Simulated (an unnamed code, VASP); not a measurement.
# TiTl2Te3 in VASP and in the unnamed code

INCAR

```
SYSTEM = TiTl2Te3
PREC = Accurate ; ENCUT = 520
EDIFF = 1E-7 ; ISMEAR = 0
SIGMA = 0.1 ; LREAL = .False.
LASPH = .True. ; NELM = 100
ALGO = Normal ; ISIF = 2
LWAVE = .False. ; LCHARG = .False.
GGA = PE ; NBANDS = 68
```

KPOINTS

```
regular mesh
0
Gamma
  4 4 4
  0 0 0
```

File POSCAR:

```
TiTl2Te3
1.0
    4.2937335755     -6.4821133378      0.0000000000
    4.2937335755      6.4821133378      0.0000000000
   -2.5162737330      0.0000000000      6.8418019417
Ti Tl Te
2 4 6
Direct
    0.9169237631      0.0830762369      0.7500000000
    0.0830762369      0.9169237631      0.2500000000
    0.5785413883      0.4214586117      0.7500000000
    0.4214586117      0.5785413883      0.2500000000
    0.2686676269      0.7313323731      0.7500000000
    0.7313323731      0.2686676269      0.2500000000
    0.5000000000      0.0000000000      0.5000000000
    0.0000000000      0.5000000000      0.0000000000
    0.2526019809      0.1128422165      0.9988118688
    0.7473980191      0.8871577835      0.0011881312
    0.1128422165      0.2526019809      0.4988118688
    0.8871577835      0.7473980191      0.5011881312
```

Input for the unnamed code:

```yaml
crystal:
  lattice:
    - [4.2937335755, -6.4821133378, 0.0]
    - [4.2937335755, 6.4821133378, 0.0]
    - [-2.516273733, 0.0, 6.8418019417]
  atoms:
    - { symbol: Ti, position: [0.9169237631, 0.0830762369, 0.75] }
    - { symbol: Ti, position: [0.0830762369, 0.9169237631, 0.25] }
    - { symbol: Tl, position: [0.5785413883, 0.4214586117, 0.75] }
    - { symbol: Tl, position: [0.4214586117, 0.5785413883, 0.25] }
    - { symbol: Tl, position: [0.2686676269, 0.7313323731, 0.75] }
    - { symbol: Tl, position: [0.7313323731, 0.2686676269, 0.25] }
    - { symbol: Te, position: [0.5, 0.0, 0.5] }
    - { symbol: Te, position: [0.0, 0.5, 0.0] }
    - { symbol: Te, position: [0.2526019809, 0.1128422165, 0.9988118688] }
    - { symbol: Te, position: [0.7473980191, 0.8871577835, 0.0011881312] }
    - { symbol: Te, position: [0.1128422165, 0.2526019809, 0.4988118688] }
    - { symbol: Te, position: [0.8871577835, 0.7473980191, 0.5011881312] }
basis:
  ecutwfc: 420
kpoints:
  mp_grid: { grid: [4, 4, 4] }
hamiltonian:
  xc: pbe
scf:
  occupations: { method: gaussian, width: 0.1 }
  lower_state_search: "off"
output:
  forces: true
  stress: true
  eigenvalues: true
```

Alike in both runs: task single point; functional PBE; k mesh 4 × 4 × 4; occupations gaussian, width 0.1 eV; no spin polarisation.

|  | VASP | unnamed code |
| --- | --- | --- |
| version | VASP 6.6.1 | unnamed code |
| potentials or method | VASP PAW PBE potentials, release 64 (Ti_sv, Tl_d, Te) | scalar-relativistic, plane waves, PAW |
| plane-wave cutoff (eV) | 520 | 420 |
| valence electrons in the cell | 112 | 172 |

|  | VASP | unnamed code | unnamed code less VASP |
| --- | --- | --- | --- |
| gap on the k mesh at the Fermi level (eV) | 0.11 | 0.11 | +0.002 |
| least direct gap on the mesh (eV) | 0.38 | 0.38 | +0.002 |
| pressure (GPa) | 0.0 | 0.0 | +0.02 |
| traceless stress, the component that is largest in VASP (GPa) | 0.13 | 0.14 | +0.002 |
| rms of the force components (eV/Å) | 0.014 | 0.016 | +0.0018 |

Atom by atom the forces differ by 0.002 eV/Å (rms over components). VASP's potentials hold 112 valence electrons a cell and the unnamed code's 172, so a difference there can come from the potentials and not from the codes.

Spin-orbit coupling is off throughout.

Cost of the runs:

- unnamed code: 60 s of wall time on 1 thread of an Arm Neoverse V2, started by `dft run input.yaml --threads 1 --pin off --max-ram 2560MiB --backend cpu --events-out ev --progress --plain --runs-dir out`.

Each run was timed once on a host shared with other jobs, which can slow it. A run may also have computed things that aren't shown. The unnamed code was a development build. These times show the scale of the cost.
